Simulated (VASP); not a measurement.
# SnTe2 (R-3m) in VASP: further runs

The runs below take SnTe2 through single point, with PBEsol.

Everything below comes from runs of VASP 6.6.1. Logs are shortened: lines on timing, memory, paths and dates and some standing lists are left out, and cuts for length are marked.

### Step 1. The cell of the first run

The structure is trigonal, space group R-3m (No. 166). The conventional cell has a = 4.177 Å, b = 4.177 Å, c = 18.873 Å, α = 90.00°, β = 90.00°, γ = 120.00°. Sn (site symmetry -3m) has 6 Te at 2.97 Å within 3.9 Å. Te (site symmetry 3m) has 3 Sn at 2.97 Å and 3 Te at 3.71 Å within 3.9 Å.

### Step 2. Single point, PBEsol

Contents of INCAR:

```
SYSTEM = SnTe2
PREC = Accurate ; ENCUT = 500
EDIFF = 1E-6 ; ISMEAR = 1
SIGMA = 0.5 ; LREAL = .FALSE.
LASPH = .TRUE. ; NELM = 120
ALGO = Normal ; ISIF = 2
LWAVE = .FALSE. ; LCHARG = .FALSE.
GGA = PS ; NBANDS = 20
GGA_COMPAT = .FALSE.
```

Contents of KPOINTS:

```
Automatic mesh
0
G
  6 6 6
  0 0 0
```

Contents of POSCAR:

```
SnTe2
1.0
    2.0883103927      1.2056865674      6.2909642825
   -2.0883103927      1.2056865674      6.2909642825
    0.0000000000     -2.4113731348      6.2909642825
Sn Te
1 2
Direct
    0.0000000000      0.0000000000      0.0000000000
    0.2413664390      0.2413664390      0.2413664390
    0.7586335610      0.7586335610      0.7586335610
```

Potentials or basis: VASP PAW PBE potentials, release 64 (Sn_d, Te).

Run with:

```sh
$ cat potpaw_PBE.64/Sn_d/POTCAR potpaw_PBE.64/Te/POTCAR > POTCAR
$ mpirun -np 1 vasp_std > vasp.out
```

OUTCAR:

```text
SYSTEM = SnTe2
   PREC = Accurate
   ENCUT = 500
   EDIFF = 1E-6
   ISMEAR = 1
   LREAL = .FALSE.
   LASPH = .TRUE.
   NELM = 120
   ISIF = 2
   GGA = PS

 ion  position               nearest neighbor table
   1  0.000  0.000  0.000-   3 2.97   3 2.97   2 2.97   2 2.97   3 2.97   2 2.97
   2  0.241  0.241  0.241-   1 2.97   1 2.97   1 2.97
   3  0.759  0.759  0.759-   1 2.97   1 2.97   1 2.97

  LATTYP: Found a trigonal (rhomboedric) cell.
 ALAT       =     6.7372807570
 COS(alpha) =     0.8078453919

  Lattice vectors:

 A1 = (   2.0883103927,   1.2056865674,   6.2909642825)
 A2 = (  -2.0883103927,   1.2056865674,   6.2909642825)
 A3 = (   0.0000000000,  -2.4113731348,   6.2909642825)

Analysis of symmetry for initial positions (statically):
=====================================================================
 Subroutine PRICEL returns:
 Original cell was already a primitive cell.

 Routine SETGRP: Setting up the symmetry group for a
 trigonal (rhombohedral) supercell.

 Subroutine GETGRP returns: Found 12 space group operations
 (whereof 12 operations were pure point group operations)
 out of a pool of 12 trial point group operations.

The static configuration has the point symmetry D_3d.

Analysis of symmetry for dynamics (positions and initial velocities):
=====================================================================
 Subroutine PRICEL returns:
 Original cell was already a primitive cell.

 Routine SETGRP: Setting up the symmetry group for a
 trigonal (rhombohedral) supercell.

 Subroutine GETGRP returns: Found 12 space group operations
 (whereof 12 operations were pure point group operations)
 out of a pool of 12 trial point group operations.

The dynamic configuration has the point symmetry D_3d.

 Subroutine INISYM returns: Found 12 space group operations
 (whereof 12 operations are pure point group operations),
 and found     1 'primitive' translations

----------------------------------------------------------------------------------------

                                     Primitive cell

  volume of cell :      95.0381

  direct lattice vectors                    reciprocal lattice vectors
     2.088310393  1.205686567  6.290964283     0.239428009  0.138233826  0.052986048
    -2.088310393  1.205686567  6.290964283    -0.239428009  0.138233826  0.052986048
     0.000000000 -2.411373135  6.290964283     0.000000000 -0.276467651  0.052986048

  length of vectors
     6.737280757  6.737280757  6.737280757     0.281499349  0.281499349  0.281499349

  position of ions in fractional coordinates (direct lattice)
     0.000000000  0.000000000  0.000000000
     0.241366439  0.241366439  0.241366439
     0.758633561  0.758633561  0.758633561

  ion indices of the primitive-cell ions
   primitive index   ion index
                 1           1
                 2           2
                 3           3

----------------------------------------------------------------------------------------

 KPOINTS: Automatic mesh

Automatic generation of k-mesh.
 Grid dimensions read from file:
 generate k-points for:    6    6    6

 Generating k-lattice:

  Cartesian coordinates                     Fractional coordinates (reciprocal lattice)
     0.039904668  0.023038971  0.008831008     0.166666667  0.000000000  0.000000000
    -0.039904668  0.023038971  0.008831008     0.000000000  0.166666667  0.000000000
     0.000000000 -0.046077942  0.008831008     0.000000000  0.000000000  0.166666667

  Length of vectors
     0.046916558  0.046916558  0.046916558

  Shift w.r.t. Gamma in fractional coordinates (k-lattice)
     0.000000000  0.000000000  0.000000000

 Subroutine IBZKPT returns following result:
 ===========================================

 Found     32 irreducible k-points:

 Following reciprocal coordinates:
            Coordinates               Weight
  0.000000  0.000000  0.000000      1.000000
  0.166667 -0.000000  0.000000      6.000000
  0.333333 -0.000000  0.000000      6.000000
  0.500000  0.000000  0.000000      3.000000
  0.166667  0.166667  0.000000      6.000000
  0.333333  0.166667  0.000000     12.000000
[... 16 lines left out ...]
  0.500000  0.500000  0.166667      6.000000
 -0.333333  0.500000  0.166667     12.000000
 [... further k-points ...]
   k-points           NKPTS =     32   k-points in BZ     NKDIM =     32   number of bands    NBANDS=     20
   number of dos      NEDOS =    301   number of ions     NIONS =      3
   total plane-waves  NPLWV = 125000
   dimension x,y,z NGX =    50 NGY =   50 NGZ =   50
   dimension x,y,z NGXF=   100 NGYF=  100 NGZF=  100
   ions per type =               1   2
   NGX,Y,Z   is equivalent  to a cutoff of  12.34, 12.34, 12.34 a.u.
   NGXF,Y,Z  is equivalent  to a cutoff of  24.68, 24.68, 24.68 a.u.
 SYSTEM =  SnTe2
   PREC   = accura    normal or accurate (medium, high low for compatibility)
   ISTART =      0    job   : 0-new  1-cont  2-samecut
   ICHARG =      2    charge: 1-file 2-atom 10-const
   ISPIN  =      1    spin polarized calculation?
   LNONCOLLINEAR =      F non collinear calculations
   LSORBIT =      F    spin-orbit coupling
   LASPH  =      T    aspherical Exc in radial PAW
   ENCUT  =  500.0 eV  36.75 Ry    6.06 a.u.  12.28 12.28 12.28*2*pi/ulx,y,z
   NELM   =    120;   NELMIN=  2; NELMDL= -5     # of ELM steps
   EDIFF  = 0.1E-05   stopping-criterion for ELM
   LREAL  =      F    real-space projection
   EDIFFG = 0.1E-04   stopping-criterion for IOM
   NSW    =      0    number of steps for IOM
   IBRION =     -1    ionic relax: 0-MD 1-quasi-New 2-CG
   NFREE  =      0    steps in history (QN), initial steepest desc. (CG)
   ISIF   =      2    stress and relaxation
   ISYM   =      2    0-nonsym 1-usesym 2-fastsym
   POTIM  = 0.5000    time-step for ionic-motion
   TEBEG  =    0.0;   TEEND  =   0.0 temperature during run
   PSTRESS=    0.0 pullay stress
   NELECT =      26.0000    total number of electrons
   NUPDOWN=      -1.0000    fix difference up-down
   EMIN   =  10.00;   EMAX   =-10.00  energy-range for DOS
   EFERMI =   0.00;   METHOD = LEGACY
   ISMEAR =     1;   SIGMA  =   0.50  broadening in eV -4-tet -1-fermi 0-gaus
   EFERMI_NEDOS =   21; number of points for ismear=-14 and -15
   IALGO  =     38    algorithm
   IMIX   =      4    mixing-type and parameters
     AMIX     =   0.40;   BMIX     =  1.00
     AMIX_MAG =   1.60;   BMIX_MAG =  1.00
  volume/ion in A,a.u.               =      31.68       213.78
  Fermi-wavevector in a.u.,A,eV,Ry     =   1.062755  2.008316 15.367086  1.129449
  Thomas-Fermi vector in A             =   2.198217
   LORBIT       =      0    0 simple, 1 ext, 2 COOP (PROOUT), +10 PAW based schemes
   GGA     = PS    functional components
   LHFCALC =     F    Hartree Fock is set to
   AEXX    =    0.0000 exact exchange contribution
   IVDW    =     0    specifies the selected vdW correction
   LEPSILON=     F    determine dielectric tensor
   LRPA    =     F    only Hartree local field effects (RPA)
 non-spin polarized calculation
 Methfessel and Paxton  Order N= 1 SIGMA  =   0.50
  energy-cutoff  :      500.00
  volume of cell :       95.04
 maximum number of plane-waves:      2437
 NGX is ok and might be reduce to    50

 number of electron      26.0000003 magnetization

 Free energy of the ion-electron system (eV)
  ---------------------------------------------------
  ext. energy  EPLUGINS =         0.00000000
  ---------------------------------------------------
  free energy    TOTEN  =       -11.56981921 eV

  energy without entropy =      -11.56732287  energy(sigma->0) =      -11.56898710

 E-fermi :   5.9439     XC(G=0):  -9.5408

 val. band max:        5.9191095345   @ k =   0.5000   0.5000   0.3333
 cond. band min:       5.9989705978   @ k =  -0.3333   0.1667   0.1667
 fundamental gap:      0.0798610633
 Fermi energy:         5.9438534225

 k-point     1 :       0.0000    0.0000    0.0000
  band No.  band energies     occupation
      1     -15.4330      2.00000
      2     -15.4330      2.00000
      3     -15.4119      2.00000
      4     -15.4051      2.00000
      5     -15.4051      2.00000
      6      -6.6089      2.00000
[... 12 lines left out ...]
     19      12.3408     -0.00000
     20      12.6878     -0.00000

 k-point     2 :       0.1667   -0.0000    0.0000
  band No.  band energies     occupation
      1     -15.4380      2.00000
      2     -15.4307      2.00000
      3     -15.4096      2.00000
      4     -15.4058      2.00000
      5     -15.4031      2.00000
      6      -6.3497      2.00000
[... 12 lines left out ...]
     19      12.7631     -0.00000
     20      12.9847     -0.00000

 k-point     3 :       0.3333   -0.0000    0.0000
  band No.  band energies     occupation
      1     -15.4486      2.00000
      2     -15.4280      2.00000
      3     -15.4111      2.00000
      4     -15.4008      2.00000
      5     -15.3973      2.00000
      6      -5.6321      2.00000
[... 12 lines left out ...]
     19      13.6238     -0.00000
     20      13.7742     -0.00000

 k-point     4 :       0.5000    0.0000    0.0000
  band No.  band energies     occupation
      1     -15.4541      2.00000
      2     -15.4274      2.00000
      3     -15.4126      2.00000
      4     -15.3975      2.00000
      5     -15.3936      2.00000
      6      -4.7752      2.00000
[... 12 lines left out ...]
     19      13.2772     -0.00000
     20      14.9952     -0.00000

 k-point     5 :       0.1667    0.1667    0.0000
  band No.  band energies     occupation
      1     -15.4380      2.00000
      2     -15.4307      2.00000
      3     -15.4096      2.00000
      4     -15.4059      2.00000
      5     -15.4031      2.00000
      6      -6.3264      2.00000
[... 12 lines left out ...]
     19      12.7417     -0.00000
     20      12.8917     -0.00000

 k-point     6 :       0.3333    0.1667    0.0000
  band No.  band energies     occupation
      1     -15.4438      2.00000
      2     -15.4304      2.00000
      3     -15.4072      2.00000
      4     -15.4064      2.00000
      5     -15.3983      2.00000
      6      -5.8175      2.00000
[... 12 lines left out ...]
     19      12.1970     -0.00000
     20      13.0145     -0.00000

 k-point     7 :       0.5000    0.1667    0.0000
  band No.  band energies     occupation
      1     -15.4490      2.00000
      2     -15.4316      2.00000
      3     -15.4088      2.00000
      4     -15.4002      2.00000
      5     -15.3954      2.00000
      6      -4.9898      2.00000
[... 12 lines left out ...]
     19      13.1273     -0.00000
     20      13.8449     -0.00000
[... 277 lines left out ...]
 k-point    20 :       0.5000    0.3333    0.1667
  band No.  band energies     occupation
      1     -15.4438      2.00000
      2     -15.4304      2.00000
      3     -15.4072      2.00000
      4     -15.4064      2.00000
      5     -15.3983      2.00000
      6      -5.6313      2.00000
[... 12 lines left out ...]
     19      11.4987     -0.00000
     20      13.5415     -0.00000

 k-point    21 :      -0.3333    0.3333    0.1667
  band No.  band energies     occupation
      1     -15.4490      2.00000
      2     -15.4316      2.00000
      3     -15.4088      2.00000
      4     -15.4002      2.00000
      5     -15.3954      2.00000
      6      -4.8333      2.00000
[... 12 lines left out ...]
     19      13.0684     -0.00000
     20      14.2781     -0.00000

 k-point    22 :      -0.1667    0.3333    0.1667
  band No.  band energies     occupation
      1     -15.4490      2.00000
      2     -15.4316      2.00000
      3     -15.4088      2.00000
      4     -15.4003      2.00000
      5     -15.3955      2.00000
      6      -5.1043      2.00000
[... 12 lines left out ...]
     19      13.0497     -0.00000
     20      13.9470     -0.00000

 k-point    23 :       0.5000    0.5000    0.1667
  band No.  band energies     occupation
      1     -15.4487      2.00000
      2     -15.4279      2.00000
      3     -15.4111      2.00000
      4     -15.4008      2.00000
      5     -15.3973      2.00000
      6      -5.3846      2.00000
[... 12 lines left out ...]
     19      13.3650     -0.00000
     20      14.0304     -0.00000

 k-point    24 :      -0.3333    0.5000    0.1667
  band No.  band energies     occupation
      1     -15.4491      2.00000
      2     -15.4315      2.00000
      3     -15.4088      2.00000
      4     -15.4002      2.00000
      5     -15.3954      2.00000
      6      -4.8849      2.00000
[... 12 lines left out ...]
     19      13.2166     -0.00000
     20      14.4448     -0.00000

 [... further k-points ...]
[... 5 lines left out ...]
  --------------------------------------------------------------------------------------
  -------------------------------------------------------------------------------------
  Total       -0.4183391     -0.4183391     -0.2150910      0.0000000      0.0000000      0.0000000
  in kB       -7.0524678     -7.0524678     -3.6260596      0.0000000      0.0000000      0.0000000
  external PRESSURE =      -5.9103317 kB  Pullay stress =       0.0000000 kB

 VOLUME and BASIS-vectors are now :
 -----------------------------------------------------------------------------
  energy-cutoff  :      500.00
  volume of cell :       95.04
      direct lattice vectors                 reciprocal lattice vectors
     2.088310393  1.205686567  6.290964283     0.239428009  0.138233826  0.052986048
    -2.088310393  1.205686567  6.290964283    -0.239428009  0.138233826  0.052986048
     0.000000000 -2.411373135  6.290964283     0.000000000 -0.276467651  0.052986048

 POSITION                                       TOTAL-FORCE (eV/Angst)
 -----------------------------------------------------------------------------------
      0.00000      0.00000      0.00000         0.000000      0.000000     -0.000000
      0.00000      0.00000      4.55528        -0.000000     -0.000000     -0.313684
      0.00000      0.00000     14.31761        -0.000000      0.000000      0.313684
 -----------------------------------------------------------------------------------
    total drift:                                0.000000      0.000000      0.000000

  FREE ENERGIE OF THE ION-ELECTRON SYSTEM (eV)
  ---------------------------------------------------
  free  energy   TOTEN  =       -11.5698192136 eV

  energy  without entropy=      -11.5673228705  energy(sigma->0) =      -11.56898710
```

Run time: 92 s. Hardware: 1 thread of Intel Xeon 8481C, shared host; peak memory 0.36 GiB.

What came out:

```
Free energy            : -11.5698 eV
Pressure               : -0.6 GPa
Largest force          : 0.314 eV/Å
Band gap on the k mesh : zero (bands 13 and 14 overlap by 0.76 eV)
```

Forces in eV/Å, atoms in the order of the input:
```
Sn   0.000  0.000  0.000
Te   0.000  0.000 -0.314
Te   0.000  0.000  0.314
```

Stress tensor (GPa, compression positive):
```
-0.71  0.00  0.00
 0.00 -0.71  0.00
 0.00  0.00 -0.36
```

Levels at points of the mesh, in eV from the Fermi level:
```tsv
k point	band 10	band 11	band 12	band 13	band 14	band 15	band 16	band 17
(0.00, 0.00, 0.00)	-0.66	-0.63	-0.63	-0.06	-0.06	2.43	2.91	2.91
(0.50, 0.00, 0.00)	-2.95	-2.30	-2.26	-1.20	0.37	2.38	4.87	5.62
(0.50, 0.50, 0.00)	-2.74	-2.09	-1.22	-0.21	0.08	2.77	3.39	3.51
(0.50, 0.50, 0.50)	-1.07	-1.07	-0.18	-0.18	1.85	2.24	2.98	2.98
```

Caveat: semilocal functionals underestimate gaps, and a narrow one can read as zero; the PAW data sets were made with another functional, which shifts forces and pressure a little; spin-orbit coupling is left out, which moves the levels of the heavy elements.

[end of part 1 of 2]

The gap in the log of VASP goes by the Fermi energy; the results here count the filled bands.